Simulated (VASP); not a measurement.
# Al3Te2 (P-3m1) in VASP: single point with PBE

Aim: the single point of Al3Te2 with PBE.

Program: VASP 6.6.1. These are calculated values, not measurements. Logs are shortened: lines on timing, memory, paths and dates and some standing lists are left out, and cuts for length are marked.

## Step 1: The cell of the first run

Symmetry: P-3m1, No. 164, trigonal system. Conventional cell: a = 5.064 Å, b = 5.064 Å, c = 5.918 Å, α = 90.00°, β = 90.00°, γ = 120.00°. Al (site symmetry -3m) has 6 Al at 3.23 Å and 6 Te at 3.29 Å within 4.2 Å. Al (site symmetry 3m) has 5 Te at 2.87 to 3.05 Å and 3 Al at 3.23 Å within 3.8 Å. Te (site symmetry 3m) has 8 Al at 2.87 to 3.29 Å within 3.8 Å.

## Step 2: Single point, PBE

INCAR reads:

```
SYSTEM = Al3Te2
PREC = Accurate
ENCUT = 500
EDIFF = 1E-6
ISMEAR = 0
SIGMA = 0.1
LREAL = .FALSE.
LASPH = .TRUE.
NELM = 120
ALGO = Normal
ISIF = 2
LWAVE = .FALSE.
LCHARG = .FALSE.
GGA = PE
NBANDS = 18
GGA_COMPAT = .FALSE.
```

KPOINTS reads:

```
regular mesh
0
G
  6 6 4
  0 0 0
```

POSCAR reads:

```
Al3Te2
1.0
    5.0635825789      0.0000000000      0.0000000000
   -2.5317912895      4.3851911475      0.0000000000
    0.0000000000      0.0000000000      5.9178622226
Al Te
3 2
Direct
    0.0000000000      0.0000000000      0.0000000000
    0.3333333333      0.6666666667      0.7684703054
    0.6666666667      0.3333333333      0.2315296946
    0.3333333333      0.6666666667      0.2534515768
    0.6666666667      0.3333333333      0.7465484232
```

Potentials or basis: VASP PAW PBE potentials, release 64 (Al, Te).

Launch:

```console
> cat potpaw_PBE.64/Al/POTCAR potpaw_PBE.64/Te/POTCAR > POTCAR
> mpirun -np 1 vasp_std > vasp.out
```

OUTCAR:

```text
SYSTEM = Al3Te2
   PREC = Accurate
   ENCUT = 500
   EDIFF = 1E-6
   ISMEAR = 0
   LREAL = .FALSE.
   LASPH = .TRUE.
   NELM = 120
   ISIF = 2
   GGA = PE

 ion  position               nearest neighbor table
   1  0.000  0.000  0.000-   2 3.23   3 3.23   3 3.23   2 3.23   3 3.23   2 3.23   4 3.29   5 3.29
                             5 3.29   4 3.29   4 3.29   5 3.29
   2  0.333  0.667  0.768-   4 2.87   5 2.93   5 2.93   5 2.93   4 3.05   1 3.23   1 3.23   1 3.23

   3  0.667  0.333  0.232-   5 2.87   4 2.93   4 2.93   4 2.93   5 3.05   1 3.23   1 3.23   1 3.23

   4  0.333  0.667  0.253-   2 2.87   3 2.93   3 2.93   3 2.93   2 3.05   1 3.29   1 3.29   1 3.29

   5  0.667  0.333  0.747-   3 2.87   2 2.93   2 2.93   2 2.93   3 3.05   1 3.29   1 3.29   1 3.29

  LATTYP: Found a hexagonal cell.
 ALAT       =     5.0635825789
 C/A-ratio  =     1.1687105188

  Lattice vectors:

 A1 = (   5.0635825789,   0.0000000000,   0.0000000000)
 A2 = (  -2.5317912895,   4.3851911475,   0.0000000000)
 A3 = (   0.0000000000,   0.0000000000,   5.9178622226)

Analysis of symmetry for initial positions (statically):
=====================================================================
 Subroutine PRICEL returns:
 Original cell was already a primitive cell.

 Routine SETGRP: Setting up the symmetry group for a
 hexagonal supercell.

 Subroutine GETGRP returns: Found 12 space group operations
 (whereof 12 operations were pure point group operations)
 out of a pool of 24 trial point group operations.

The static configuration has the point symmetry D_3d.

Analysis of symmetry for dynamics (positions and initial velocities):
=====================================================================
 Subroutine PRICEL returns:
 Original cell was already a primitive cell.

 Routine SETGRP: Setting up the symmetry group for a
 hexagonal supercell.

 Subroutine GETGRP returns: Found 12 space group operations
 (whereof 12 operations were pure point group operations)
 out of a pool of 24 trial point group operations.

The dynamic configuration has the point symmetry D_3d.

 Subroutine INISYM returns: Found 12 space group operations
 (whereof 12 operations are pure point group operations),
 and found     1 'primitive' translations

----------------------------------------------------------------------------------------

                                     Primitive cell

  volume of cell :     131.4048

  direct lattice vectors                    reciprocal lattice vectors
     5.063582579  0.000000000  0.000000000     0.197488633  0.114020115  0.000000000
    -2.531791290  4.385191147  0.000000000     0.000000000  0.228040230  0.000000000
     0.000000000  0.000000000  5.917862223     0.000000000  0.000000000  0.168979939

  length of vectors
     5.063582579  5.063582579  5.917862223     0.228040230  0.228040230  0.168979939

  position of ions in fractional coordinates (direct lattice)
     0.000000000  0.000000000  0.000000000
     0.333333333  0.666666667  0.768470305
     0.666666667  0.333333333  0.231529695
     0.333333333  0.666666667  0.253451577
     0.666666667  0.333333333  0.746548423

  ion indices of the primitive-cell ions
   primitive index   ion index
                 1           1
                 2           2
                 3           3
                 4           4
                 5           5

----------------------------------------------------------------------------------------

 KPOINTS: regular mesh

Automatic generation of k-mesh.
 Grid dimensions read from file:
 generate k-points for:    6    6    4

 Generating k-lattice:

  Cartesian coordinates                     Fractional coordinates (reciprocal lattice)
     0.032914772  0.019003353  0.000000000     0.166666667  0.000000000  0.000000000
     0.000000000  0.038006705  0.000000000     0.000000000  0.166666667  0.000000000
     0.000000000  0.000000000  0.042244985     0.000000000  0.000000000  0.250000000

  Length of vectors
     0.038006705  0.038006705  0.042244985

  Shift w.r.t. Gamma in fractional coordinates (k-lattice)
     0.000000000  0.000000000  0.000000000

 Subroutine IBZKPT returns following result:
 ===========================================

 Found     24 irreducible k-points:

 Following reciprocal coordinates:
            Coordinates               Weight
  0.000000  0.000000  0.000000      1.000000
  0.166667  0.000000  0.000000      6.000000
  0.333333  0.000000  0.000000      6.000000
  0.500000  0.000000  0.000000      3.000000
  0.166667  0.166667  0.000000      6.000000
  0.333333  0.166667  0.000000     12.000000
[... 16 lines left out ...]
  0.333333  0.166667  0.500000     12.000000
  0.333333  0.333333  0.500000      2.000000
   k-points           NKPTS =     24   k-points in BZ     NKDIM =     24   number of bands    NBANDS=     18
   number of dos      NEDOS =    301   number of ions     NIONS =      5
   total plane-waves  NPLWV =  76800
   dimension x,y,z NGX =    40 NGY =   40 NGZ =   48
   dimension x,y,z NGXF=    80 NGYF=   80 NGZF=   96
   ions per type =               3   2
   NGX,Y,Z   is equivalent  to a cutoff of  13.13, 13.13, 13.48 a.u.
   NGXF,Y,Z  is equivalent  to a cutoff of  26.27, 26.27, 26.97 a.u.
 SYSTEM =  Al3Te2
   PREC   = accura    normal or accurate (medium, high low for compatibility)
   ISTART =      0    job   : 0-new  1-cont  2-samecut
   ICHARG =      2    charge: 1-file 2-atom 10-const
   ISPIN  =      1    spin polarized calculation?
   LNONCOLLINEAR =      F non collinear calculations
   LSORBIT =      F    spin-orbit coupling
   LASPH  =      T    aspherical Exc in radial PAW
   ENCUT  =  500.0 eV  36.75 Ry    6.06 a.u.   9.23  9.23 10.79*2*pi/ulx,y,z
   NELM   =    120;   NELMIN=  2; NELMDL= -5     # of ELM steps
   EDIFF  = 0.1E-05   stopping-criterion for ELM
   LREAL  =      F    real-space projection
[... 7 lines left out ...]
   TEBEG  =    0.0;   TEEND  =   0.0 temperature during run
   PSTRESS=    0.0 pullay stress
   NELECT =      21.0000    total number of electrons
   NUPDOWN=      -1.0000    fix difference up-down
   EMIN   =  10.00;   EMAX   =-10.00  energy-range for DOS
   EFERMI =   0.00;   METHOD = LEGACY
   ISMEAR =     0;   SIGMA  =   0.10  broadening in eV -4-tet -1-fermi 0-gaus
   EFERMI_NEDOS =   21; number of points for ismear=-14 and -15
   IALGO  =     38    algorithm
   IMIX   =      4    mixing-type and parameters
     AMIX     =   0.40;   BMIX     =  1.00
     AMIX_MAG =   1.60;   BMIX_MAG =  1.00
  volume/ion in A,a.u.               =      26.28       177.35
  Fermi-wavevector in a.u.,A,eV,Ry     =   0.888405  1.678841 10.738573  0.789263
  Thomas-Fermi vector in A             =   2.009830
   LORBIT       =      0    0 simple, 1 ext, 2 COOP (PROOUT), +10 PAW based schemes
   GGA     = PE    functional components
   LHFCALC =     F    Hartree Fock is set to
   AEXX    =    0.0000 exact exchange contribution
   IVDW    =     0    specifies the selected vdW correction
   LEPSILON=     F    determine dielectric tensor
   LRPA    =     F    only Hartree local field effects (RPA)
 non-spin polarized calculation
 Gauss-broadening in eV      SIGMA  =   0.10
  energy-cutoff  :      500.00
  volume of cell :      131.40
 maximum number of plane-waves:      3387
 NGX is ok and might be reduce to    40

 number of electron      21.0000000 magnetization

 Free energy of the ion-electron system (eV)
  ---------------------------------------------------
  ext. energy  EPLUGINS =         0.00000000
  ---------------------------------------------------
  free energy    TOTEN  =       -16.79123628 eV

  energy without entropy =      -16.77483697  energy(sigma->0) =      -16.78303663

 E-fermi :   6.1830     XC(G=0):  -9.0992

 val. band max:        6.1556058583   @ k =   0.1667   0.1667   0.0000
 cond. band min:       6.2660781652   @ k =  -0.1667   0.5000   0.2500
 fundamental gap:      0.1104723069
 Fermi energy:         6.1830107572

 k-point     1 :       0.0000    0.0000    0.0000
  band No.  band energies     occupation
      1      -6.8076      2.00000
      2      -5.1783      2.00000
      3       0.0081      2.00000
      4       2.0811      2.00000
      5       2.0811      2.00000
      6       2.2443      2.00000
[... 10 lines left out ...]
     17       9.8197      0.00000
     18       9.8197      0.00000

 k-point     2 :       0.1667    0.0000    0.0000
  band No.  band energies     occupation
      1      -6.6800      2.00000
      2      -5.2082      2.00000
      3       0.0907      2.00000
      4       0.8451      2.00000
      5       1.7322      2.00000
      6       1.9637      2.00000
[... 10 lines left out ...]
     17       9.4625      0.00000
     18      10.3047      0.00000

 k-point     3 :       0.3333    0.0000    0.0000
  band No.  band energies     occupation
      1      -6.3455      2.00000
      2      -5.3497      2.00000
      3      -0.3213      2.00000
      4       0.5473      2.00000
      5       1.2931      2.00000
      6       1.3597      2.00000
[... 10 lines left out ...]
     17      10.4437      0.00000
     18      11.3650      0.00000

 k-point     4 :       0.5000    0.0000    0.0000
  band No.  band energies     occupation
      1      -6.0672      2.00000
      2      -5.5351      2.00000
      3      -0.6468      2.00000
      4       0.5968      2.00000
      5       1.1278      2.00000
      6       1.4421      2.00000
[... 375 lines left out ...]
      4      -0.2289      2.00000
      5       1.2595      2.00000
      6       2.3085      2.00000
[... 10 lines left out ...]
     17       9.6688      0.00000
     18      10.8157      0.00000

 k-point    23 :       0.3333    0.1667    0.5000
  band No.  band energies     occupation
      1      -5.7901      2.00000
      2      -5.6790      2.00000
      3      -0.9875      2.00000
      4      -0.7254      2.00000
      5       0.5269      2.00000
      6       1.8941      2.00000
[... 10 lines left out ...]
     17      10.4856      0.00000
     18      10.9691      0.00000

 k-point    24 :       0.3333    0.3333    0.5000
  band No.  band energies     occupation
      1      -5.6807      2.00000
      2      -5.6807      2.00000
      3      -0.8306      2.00000
      4      -0.8306      2.00000
      5      -0.2240      2.00000
      6       1.5211      2.00000
[... 10 lines left out ...]
     17      10.7209      0.00000
     18      10.9495      0.00000

------------------------ aborting loop because EDIFF is reached ----------------------------------------

  FORCE on cell =-STRESS in cart. coord.  units (eV):
  Direction    XX          YY          ZZ          XY          YZ          ZX
  --------------------------------------------------------------------------------------
  -------------------------------------------------------------------------------------
  Total       -0.1903294     -0.1903294     -0.1181147      0.0000000      0.0000000      0.0000000
  in kB       -2.3206261     -2.3206261     -1.4401356      0.0000000      0.0000000      0.0000000
  external PRESSURE =      -2.0271293 kB  Pullay stress =       0.0000000 kB

 VOLUME and BASIS-vectors are now :
 -----------------------------------------------------------------------------
  energy-cutoff  :      500.00
  volume of cell :      131.40
      direct lattice vectors                 reciprocal lattice vectors
     5.063582579  0.000000000  0.000000000     0.197488633  0.114020115  0.000000000
    -2.531791290  4.385191147  0.000000000     0.000000000  0.228040230  0.000000000
     0.000000000  0.000000000  5.917862223     0.000000000  0.000000000  0.168979939

 POSITION                                       TOTAL-FORCE (eV/Angst)
 -----------------------------------------------------------------------------------
      0.00000      0.00000      0.00000        -0.000000     -0.000000      0.000000
     -0.00000      2.92346      4.54770         0.000000      0.000000      0.009879
      2.53179      1.46173      1.37016        -0.000000     -0.000000     -0.009879
     -0.00000      2.92346      1.49989         0.000000     -0.000000     -0.012736
      2.53179      1.46173      4.41797        -0.000000      0.000000      0.012736
 -----------------------------------------------------------------------------------
    total drift:                                0.000000     -0.000000      0.000000

  FREE ENERGIE OF THE ION-ELECTRON SYSTEM (eV)
  ---------------------------------------------------
  free  energy   TOTEN  =       -16.7912362821 eV

  energy  without entropy=      -16.7748369681  energy(sigma->0) =      -16.78303663
```

Wall time 46 s (1 thread of Intel Xeon 8481C, shared host); peak memory 0.27 GiB.

What came out:

* Free energy: -16.7912 eV
* Pressure: -0.2 GPa
* Largest force: 0.013 eV/Å
* Band gap on the k mesh: zero (an odd number of electrons rules out a gap without spin polarisation)

Forces on the atoms (eV/Å):
```
Al   0.000  0.000  0.000
Al   0.000  0.000  0.010
Al   0.000  0.000 -0.010
Te   0.000  0.000 -0.013
Te   0.000  0.000  0.013
```

Levels at points of the mesh, in eV from the Fermi level:
| k point | band 7 | band 8 | band 9 | band 10 | band 11 | band 12 | band 13 | band 14 | band 15 | band 16 |
| --- | --- | --- | --- | --- | --- | --- | --- | --- | --- | --- |
| (0.00, 0.00, 0.00) | -2.97 | -2.82 | -2.82 | -2.08 | -0.43 | -0.43 | -0.37 | 2.05 | 2.05 | 2.66 |
| (0.50, 0.00, 0.00) | -4.03 | -3.47 | -2.68 | -0.57 | 0.45 | 1.44 | 2.04 | 3.00 | 3.35 | 4.00 |
| (0.00, 0.00, 0.50) | -3.33 | -3.33 | -1.61 | -1.21 | -0.82 | -0.82 | -0.61 | 0.94 | 0.94 | 2.39 |
| (0.50, 0.00, 0.50) | -3.76 | -2.92 | -1.29 | -0.06 | 1.14 | 1.17 | 2.53 | 2.67 | 2.77 | 3.35 |

Caveat: spin-orbit coupling is left out, which moves the levels of the heavy elements.

The gap in the log of VASP goes by the Fermi energy; the results here count the filled bands.